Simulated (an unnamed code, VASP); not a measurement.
## Two plane-wave programs on Ta2C3

```
Ta C
1.0
     1.60418    0.92617    7.90226
    -1.60418    0.92617    7.90226
     0.00000   -1.85235    7.90226
Ta C
2 3
Direct
  0.38989 0.38989 0.38989
  0.61011 0.61011 0.61011
  0.00000 0.00000 0.00000
  0.23448 0.23448 0.23448
  0.76552 0.76552 0.76552
```

Alike in both runs: functional PBE; k mesh 6 × 6 × 6; occupations gaussian, width 0.1 eV; no spin polarisation.

The unnamed code relaxed the structure, and its values are those at the end. VASP's run is a single point on that final structure, the one shown.

|  | VASP | unnamed code |
| --- | --- | --- |
| version | VASP 6.6.1 | unnamed code |
| potentials or method | VASP PAW PBE potentials, release 64 (Ta_pv, C) | scalar-relativistic, plane waves, PAW |
| plane-wave cutoff (eV) | 520 | 420 |
| valence electrons in the cell | 34 | 38 |

|  | VASP | unnamed code | unnamed code less VASP |
| --- | --- | --- | --- |
| gap on the k mesh at the Fermi level (eV) | none | none | - |
| pressure (GPa) | 0.7 | 0.2 | -0.47 |
| rms of the force components (eV/Å) | 0.029 | 0.013 | -0.0153 |

A gap of «none» marks a metal or a gap that the smearing closes. VASP's potentials hold 34 valence electrons a cell and the unnamed code's 38, so a difference there can come from the potentials and not from the codes.

The k mesh is coarse, so the values compare programs but aren't converged. Spin-orbit coupling is off throughout.

How long it took:

|  | unnamed code | VASP |
| --- | --- | --- |
| wall time | 36 s | not given |
| run on | 1 thread | 1 core |
| processor | Arm Neoverse V1 | Intel Xeon 6975P-C (Granite Rapids) |
| launch command | `dft run input.yaml --threads 1 --pin off --max-ram 2560MiB --backend cpu --events-out ev --progress --plain --runs-dir out` | `mpirun -np 1 vasp_std > vasp.out` |

Each run was timed once on a host shared with other jobs, which can slow it. The unnamed code's time covers its whole relaxation, of 11 steps. The unnamed code was a development build.
